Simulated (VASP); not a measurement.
# Ta (Im-3m) in VASP: elastic constants with PBEsol

Aim: the elastic constants of Ta with PBEsol.

Everything below comes from runs of VASP 6.6.1. Logs are shortened: lines on timing, memory, paths and dates and some standing lists are left out, and cuts for length are marked.

## (1) The cell of the first run

The structure is cubic, space group Im-3m (No. 229). The conventional cell has a = 3.254 Å, b = 3.254 Å, c = 3.254 Å, α = 90.00°, β = 90.00°, γ = 90.00°. Ta (site symmetry m-3m) has 14 Ta at 2.82 to 3.25 Å within 3.7 Å.

## (2) Elastic constants, PBEsol

Contents of INCAR:

```
ALGO = Normal
EDIFF = 1E-8
ENCUT = 600
GGA = PS
IBRION = 6
ISIF = 3
ISMEAR = -1
LASPH = T
LCHARG = T
LREAL = F
LWAVE = F
NELM = 80
NFREE = 2
NSW = 1
POTIM = 0.015
PREC = Accurate
SIGMA = 0.05
```

Contents of KPOINTS:

```
k-points
0
Gamma
  26 26 26
```

Contents of POSCAR:

```
Ta
1.0
   -1.6268485396      1.6268485396      1.6268485396
    1.6268485396     -1.6268485396      1.6268485396
    1.6268485396      1.6268485396     -1.6268485396
Ta
1
Direct
    0.0000000000      0.0000000000      0.0000000000
```

Potentials or basis: VASP PAW PBE potentials, release 64 (Ta_pv).

Started as:

```sh
> cat potpaw_PBE.64/Ta_pv/POTCAR > POTCAR
> mpirun -np 1 vasp_std > vasp.out
```

OUTCAR:

```text
EDIFF = 1E-8
   ENCUT = 600
   GGA = PS
   IBRION = 6
   ISIF = 3
   ISMEAR = -1
   LASPH = T
   LREAL = F
   NELM = 80
   NFREE = 2
   NSW = 1
   POTIM = 0.015
   PREC = Accurate

 ion  position               nearest neighbor table
   1  0.000  0.000  0.000-

  LATTYP: Found a body centered cubic cell.
 ALAT       =     3.2536970792

  Lattice vectors:

 A1 = (  -1.6268485396,   1.6268485396,   1.6268485396)
 A2 = (   1.6268485396,  -1.6268485396,   1.6268485396)
 A3 = (   1.6268485396,   1.6268485396,  -1.6268485396)

Analysis of symmetry for initial positions (statically):
=====================================================================
 Subroutine PRICEL returns:
 Original cell was already a primitive cell.

 Routine SETGRP: Setting up the symmetry group for a
 body centered cubic supercell.

 Subroutine GETGRP returns: Found 48 space group operations
 (whereof 48 operations were pure point group operations)
 out of a pool of 48 trial point group operations.

The static configuration has the point symmetry O_h .

Analysis of symmetry for dynamics (positions and initial velocities):
=====================================================================
 Subroutine PRICEL returns:
 Original cell was already a primitive cell.

 Routine SETGRP: Setting up the symmetry group for a
 body centered cubic supercell.

 Subroutine GETGRP returns: Found 48 space group operations
 (whereof 48 operations were pure point group operations)
 out of a pool of 48 trial point group operations.

The dynamic configuration has the point symmetry O_h .

 Subroutine INISYM returns: Found 48 space group operations
 (whereof 48 operations are pure point group operations),
 and found     1 'primitive' translations

----------------------------------------------------------------------------------------

                                     Primitive cell

  volume of cell :      17.2227

  direct lattice vectors                    reciprocal lattice vectors
    -1.626848540  1.626848540  1.626848540     0.000000000  0.307342686  0.307342686
     1.626848540 -1.626848540  1.626848540     0.307342686  0.000000000  0.307342686
     1.626848540  1.626848540 -1.626848540     0.307342686  0.307342686  0.000000000

  length of vectors
     2.817784327  2.817784327  2.817784327     0.434648195  0.434648195  0.434648195

  position of ions in fractional coordinates (direct lattice)
     0.000000000  0.000000000  0.000000000

  ion indices of the primitive-cell ions
   primitive index   ion index
                 1           1

----------------------------------------------------------------------------------------

 KPOINTS: k-points

Automatic generation of k-mesh.
 Grid dimensions read from file:
 generate k-points for:   26   26   26

 Generating k-lattice:

  Cartesian coordinates                     Fractional coordinates (reciprocal lattice)
     0.000000000  0.011820873  0.011820873     0.038461538  0.000000000  0.000000000
     0.011820873  0.000000000  0.011820873     0.000000000  0.038461538  0.000000000
     0.011820873  0.011820873  0.000000000     0.000000000  0.000000000  0.038461538

  Length of vectors
     0.016717238  0.016717238  0.016717238

  Shift w.r.t. Gamma in fractional coordinates (k-lattice)
     0.000000000  0.000000000  0.000000000

 Subroutine IBZKPT returns following result:
 ===========================================

 Found    511 irreducible k-points:

 Following reciprocal coordinates:
            Coordinates               Weight
  0.000000  0.000000  0.000000      1.000000
  0.038462  0.000000  0.000000     12.000000
  0.076923  0.000000  0.000000     12.000000
  0.115385  0.000000  0.000000     12.000000
  0.153846  0.000000  0.000000     12.000000
  0.192308  0.000000  0.000000     12.000000
[... 16 lines left out ...]
  0.346154  0.038462  0.000000     48.000000
  0.384615  0.038462 -0.000000     48.000000
 [... further k-points ...]
   k-points           NKPTS =    511   k-points in BZ     NKDIM =    511   number of bands    NBANDS=      9
[... 22 lines left out ...]
   NFREE  =      2    steps in history (QN), initial steepest desc. (CG)
   ISIF   =      3    stress and relaxation
   ISYM   =      2    0-nonsym 1-usesym 2-fastsym
   POTIM  = 0.0150    time-step for ionic-motion
   TEBEG  =    0.0;   TEEND  =   0.0 temperature during run
   PSTRESS=    0.0 pullay stress
   NELECT =      11.0000    total number of electrons
   NUPDOWN=      -1.0000    fix difference up-down
   EMIN   =  10.00;   EMAX   =-10.00  energy-range for DOS
   EFERMI =   0.00;   METHOD = LEGACY
   ISMEAR =    -1;   SIGMA  =   0.05  broadening in eV -4-tet -1-fermi 0-gaus
   EFERMI_NEDOS =   21; number of points for ismear=-14 and -15
   IALGO  =     38    algorithm
   IMIX   =      4    mixing-type and parameters
     AMIX     =   0.40;   BMIX     =  1.00
     AMIX_MAG =   1.60;   BMIX_MAG =  1.00
  volume/ion in A,a.u.               =      17.22       116.22
  Fermi-wavevector in a.u.,A,eV,Ry     =   1.409847  2.664224 27.043867  1.987668
  Thomas-Fermi vector in A             =   2.531861
   LORBIT       =      0    0 simple, 1 ext, 2 COOP (PROOUT), +10 PAW based schemes
   GGA     = PS    functional components
   LHFCALC =     F    Hartree Fock is set to
   AEXX    =    0.0000 exact exchange contribution
   IVDW    =     0    specifies the selected vdW correction
   LEPSILON=     F    determine dielectric tensor
   LRPA    =     F    only Hartree local field effects (RPA)
 finite differences with symmetry
 non-spin polarized calculation
  energy-cutoff  :      600.00
  volume of cell :       17.22
 maximum number of plane-waves:       603
   NGX = 11   NGY = 11   NGZ = 11

--------------------------------------- Ionic step        1  -------------------------------------------

 number of electron      11.0000000 magnetization

 Free energy of the ion-electron system (eV)
  ---------------------------------------------------
  ext. energy  EPLUGINS =         0.00000000
  ---------------------------------------------------
  free energy    TOTEN  =       -12.54816100 eV

  energy without entropy =      -12.53748402  energy(sigma->0) =      -12.54282251

------------------------ aborting loop because EDIFF is reached ----------------------------------------

  FORCE on cell =-STRESS in cart. coord.  units (eV):
  Direction    XX          YY          ZZ          XY          YZ          ZX
  --------------------------------------------------------------------------------------
  -------------------------------------------------------------------------------------
  Total        0.6358803      0.6358803      0.6358803     -0.0000000     -0.0000000      0.0000000
  in kB       59.1540638     59.1540638     59.1540638     -0.0000000     -0.0000000      0.0000000
  external PRESSURE =      59.1540638 kB  Pullay stress =       0.0000000 kB
[... 86 lines left out ...]
  FREE ENERGIE OF THE ION-ELECTRON SYSTEM (eV)
  ---------------------------------------------------
  free  energy   TOTEN  =       -12.5347259175 eV

  energy  without entropy=      -12.5241471451  energy(sigma->0) =      -12.52943653

[... ionic steps 4 to 12 ...]

--------------------------------------- Ionic step       13  -------------------------------------------

 number of electron      11.0000000 magnetization

------------------------ aborting loop because EDIFF is reached ----------------------------------------
[... 65 lines left out ...]
--------------------------------------- Ionic step       15  -------------------------------------------

 number of electron      11.0000000 magnetization

 Free energy of the ion-electron system (eV)
  ---------------------------------------------------
  ext. energy  EPLUGINS =         0.00000000
  ---------------------------------------------------
  free energy    TOTEN  =       -12.54816126 eV

  energy without entropy =      -12.53748428  energy(sigma->0) =      -12.54282277

 E-fermi :   5.6756     XC(G=0): -12.9595

 val. band max:        5.6751568825   @ k =   0.3077   0.0769   0.0385
 cond. band min:       5.6768533688   @ k =  -0.4231   0.4231   0.1154
 fundamental gap:      0.0016964863
 Fermi energy:         5.6756175609

 k-point     1 :       0.0000    0.0000    0.0000
  band No.  band energies     occupation
      1     -27.1588      2.00000
      2     -27.1588      2.00000
      3     -27.1588      2.00000
      4      -2.4122      2.00000
      5       6.4038      0.00000
      6       6.4038      0.00000
      7       6.4038      0.00000
      8       9.8364      0.00000
      9       9.8364      0.00000
[... 265 lines left out ...]
 k-point    24 :       0.3846    0.0385   -0.0000
  band No.  band energies     occupation
      1     -28.4091      2.00000
      2     -27.5644      2.00000
      3     -27.1767      2.00000
      4       1.1334      2.00000
      5       4.1736      2.00000
      6       6.5084      0.00000
      7       9.7825      0.00000
      8      10.6613      0.00000
      9      12.7837      0.00000

 [... further k-points ...]

------------------------ aborting loop because EDIFF is reached ----------------------------------------

  FORCE on cell =-STRESS in cart. coord.  units (eV):
  Direction    XX          YY          ZZ          XY          YZ          ZX
  --------------------------------------------------------------------------------------
  -------------------------------------------------------------------------------------
  Total        0.6358317      0.6358317      0.6358317     -0.0000000     -0.0000000     -0.0000000
  in kB       59.1495414     59.1495414     59.1495414     -0.0000000     -0.0000000     -0.0000000
  external PRESSURE =      59.1495414 kB  Pullay stress =       0.0000000 kB
[... 16 lines left out ...]
  FREE ENERGIE OF THE ION-ELECTRON SYSTEM (eV)
  ---------------------------------------------------
  free  energy   TOTEN  =       -12.5481612645 eV

  energy  without entropy=      -12.5374842789  energy(sigma->0) =      -12.54282277

 INTERNAL STRAIN TENSORS FROM STRAINED CELLS
 ============================================

 INTERNAL STRAIN TENSOR FOR ION    1 for displacements in x,y,z  (eV/Angst):
          X           Y           Z          XY          YZ          ZX
  --------------------------------------------------------------------------------
  x     0.00000     0.00000    -0.00000     0.00000     0.00000     0.00000
  y     0.00000    -0.00000    -0.00000    -0.00000     0.00000     0.00000
  z     0.00000    -0.00000     0.00000     0.00000     0.00000     0.00000

 INTERNAL STRAIN TENSORS FROM DISPLACED ATOMS
 ============================================

 INTERNAL STRAIN TENSOR FOR ION    1 for displacements in x,y,z  (eV/Angst):
          X           Y           Z          XY          YZ          ZX
  --------------------------------------------------------------------------------
  x     0.00000     0.00000     0.00000     0.00000     0.00000     0.00000
  y     0.00000     0.00000     0.00000     0.00000     0.00000     0.00000
  z     0.00000     0.00000     0.00000     0.00000     0.00000     0.00000

 Eigenvectors and eigenvalues of the dynamical matrix
 ----------------------------------------------------

   1 f/i=    0.000000 THz     0.000000 2PiTHz    0.000000 cm-1     0.000000 meV
             X         Y         Z           dx          dy          dz
      0.000000  0.000000  0.000000     0.632127   -0.774865    0.000000

   2 f/i=    0.000000 THz     0.000000 2PiTHz    0.000000 cm-1     0.000000 meV
             X         Y         Z           dx          dy          dz
      0.000000  0.000000  0.000000    -0.774865   -0.632127    0.000000

   3 f/i=    0.000000 THz     0.000000 2PiTHz    0.000000 cm-1     0.000000 meV
             X         Y         Z           dx          dy          dz
      0.000000  0.000000  0.000000     0.000000    0.000000    1.000000

--------------------------------------------------------------------------------------------------------

 ELASTIC MODULI CONTR FROM IONIC RELAXATION (kBar)
 Direction    XX          YY          ZZ          XY          YZ          ZX
 --------------------------------------------------------------------------------
 XX           0.0000      0.0000      0.0000      0.0000      0.0000      0.0000
 YY           0.0000      0.0000      0.0000      0.0000      0.0000      0.0000
 ZZ           0.0000      0.0000      0.0000      0.0000      0.0000      0.0000
 XY           0.0000      0.0000      0.0000      0.0000      0.0000      0.0000
 YZ           0.0000      0.0000      0.0000      0.0000      0.0000      0.0000
 ZX           0.0000      0.0000      0.0000      0.0000      0.0000      0.0000
 --------------------------------------------------------------------------------

 TOTAL ELASTIC MODULI (kBar)
 Direction    XX          YY          ZZ          XY          YZ          ZX
 --------------------------------------------------------------------------------
 XX        3091.3664   1809.7190   1809.7190      0.0000      0.0000      0.0000
 YY        1809.7190   3091.3664   1809.7190      0.0000      0.0000      0.0000
 ZZ        1809.7190   1809.7190   3091.3664      0.0000     -0.0000     -0.0000
 XY           0.0000      0.0000      0.0000    795.7478      0.0000      0.0000
 YZ           0.0000      0.0000     -0.0000      0.0000    795.7478      0.0000
 ZX           0.0000      0.0000     -0.0000      0.0000      0.0000    795.7478
 --------------------------------------------------------------------------------
```

Wall time 1.7 h (1 thread of Oxide Virtual Turin-like, shared host); peak memory 1.6 GiB.

What came out:

| Quantity | Value |
| --- | --- |
| Elastic constants C11, C12, C44 | 315, 187, 80 GPa |
| Voigt bulk modulus | 230 GPa |

Elastic tensor in Voigt notation (GPa, in the Cartesian axes of the cell as first typed):
```
315 187 187   0   0   0
187 315 187   0   0   0
187 187 315   0   0   0
  0   0   0  80   0   0
  0   0   0   0  80   0
  0   0   0   0   0  80
```

Clamped-ion elastic tensor (GPa):
```
315 187 187   0   0   0
187 315 187   0   0   0
187 187 315   0   0   0
  0   0   0  80   0   0
  0   0   0   0  80   0
  0   0   0   0   0  80
```

Note on the elastic constants: the cell is under a pressure of 5.9 GPa, the mean of the first three numbers on the first "in kB" line of OUTCAR. By convention, VASP's IBRION = 6 tables give the curvature of the energy in logarithmic strain, while the moduli and stability follow from the slopes of stress against strain. In a stressed cell the two differ by the pressure in the nine constants of the upper-left block (C11, C12, …, C33). So 5.9 GPa was added to those nine, and the others, such as C44, are unchanged. That makes C11 315 GPa in place of 309, and the Voigt bulk modulus 230 GPa in place of 224. The table in the OUTCAR excerpt is as VASP printed it.

Caveat: the cell is under stress, which shifts elastic constants; the PAW data sets were made with another functional, which shifts forces and pressure a little; spin-orbit coupling is left out, which moves the levels of the heavy elements.
